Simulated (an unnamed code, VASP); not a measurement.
# Ca2Ge2N: VASP beside the unnamed code

INCAR

```
SYSTEM = Ca2Ge2N
PREC = Accurate
ENCUT = 600
EDIFF = 1E-6
ISMEAR = 0
SIGMA = 0.1
LREAL = .False.
LASPH = .True.
NELM = 80
ALGO = Normal
ISIF = 3
LWAVE = .False.
LCHARG = .False.
GGA = PE
IBRION = 2
NSW = 90
EDIFFG = -0.04
```

The input KPOINTS:

```
Automatic mesh
0
Gamma
  4 4 4
  0 0 0
```

File POSCAR:

```
Ca2Ge2N
1.0
    3.9541064000      0.0000000000      0.0000000000
    0.0000000000      3.9541064000      0.0000000000
    0.0000000000      0.0000000000      6.6076472600
Ca Ge N
2 2 1
Direct
    0.0000000000      0.5000000000      0.5000000000
    0.5000000000      0.0000000000      0.5000000000
    0.5000000000      0.5000000000      0.2588269100
    0.5000000000      0.5000000000      0.7411730900
    0.0000000000      0.0000000000      0.0000000000
```

Input for the unnamed code:

```yaml
crystal:
  lattice:
    - [3.9541064, 0.0, 0.0]
    - [0.0, 3.9541064, 0.0]
    - [0.0, 0.0, 6.60764726]
  atoms:
    - { symbol: Ca, position: [0.0, 0.5, 0.5] }
    - { symbol: Ca, position: [0.5, 0.0, 0.5] }
    - { symbol: Ge, position: [0.5, 0.5, 0.25882691] }
    - { symbol: Ge, position: [0.5, 0.5, 0.74117309] }
    - { symbol: "N", position: [0.0, 0.0, 0.0] }
basis:
  ecutwfc: 420
kpoints:
  mp_grid: { grid: [4, 4, 4] }
hamiltonian:
  xc: pbe
scf:
  occupations: { method: gaussian, width: 0.1 }
  lower_state_search: "off"
output:
  forces: true
  stress: true
  eigenvalues: true
relax:
  adjacent_minimum: "off"
  f_tol: 0.04
  max_steps: 70
  cell: { stress_tol: 0.4 }
```

Alike in both runs: task relaxation of cell and atoms; functional PBE; k mesh 4 × 4 × 4; occupations gaussian, width 0.1 eV; no spin polarisation.

|  | VASP | unnamed code |
| --- | --- | --- |
| version | VASP 6.6.1 | unnamed code |
| potentials or method | VASP PAW PBE potentials, release 64 (Ca_sv, Ge_d, N), cutoff 600 eV | scalar-relativistic, plane waves, PAW |
| valence electrons in the cell | 53 | 53 |

The unnamed code gave:

* gap on the k mesh at the Fermi level, each at its own relaxed structure (eV): none
* relaxed volume (Å³/atom): 27.98
* relaxed cell length with the largest relative difference (Å): 5.406

Problem. Estimate VASP's values.

Solution. gap on the k mesh at the Fermi level, each at its own relaxed structure (eV): none; relaxed volume (Å³/atom): 27.46; relaxed cell length with the largest relative difference (Å): 5.351.

A gap of «none» marks a metal or a gap that the smearing closes.

The k mesh is coarse, so the values compare programs but aren't converged. Noted on VASP's run: the volume moved by over 15 %.

Run times:

|  | VASP | unnamed code |
| --- | --- | --- |
| wall time | not given | 74 s |
| run on | 1 core | 1 thread |
| processor | Intel Xeon 6975P-C (Granite Rapids) | Intel Xeon Platinum 8375C (Ice Lake) |
| launch command | `mpirun -np 1 vasp_std > vasp.out` | `dft run input.yaml --threads 1 --pin off --max-ram 2560MiB --backend cpu --events-out ev --progress --plain --runs-dir out` |

Each time is that of a single run on a host shared with other jobs, which can slow it. The unnamed code's time covers its whole relaxation, of 21 steps. The unnamed code was a development build.
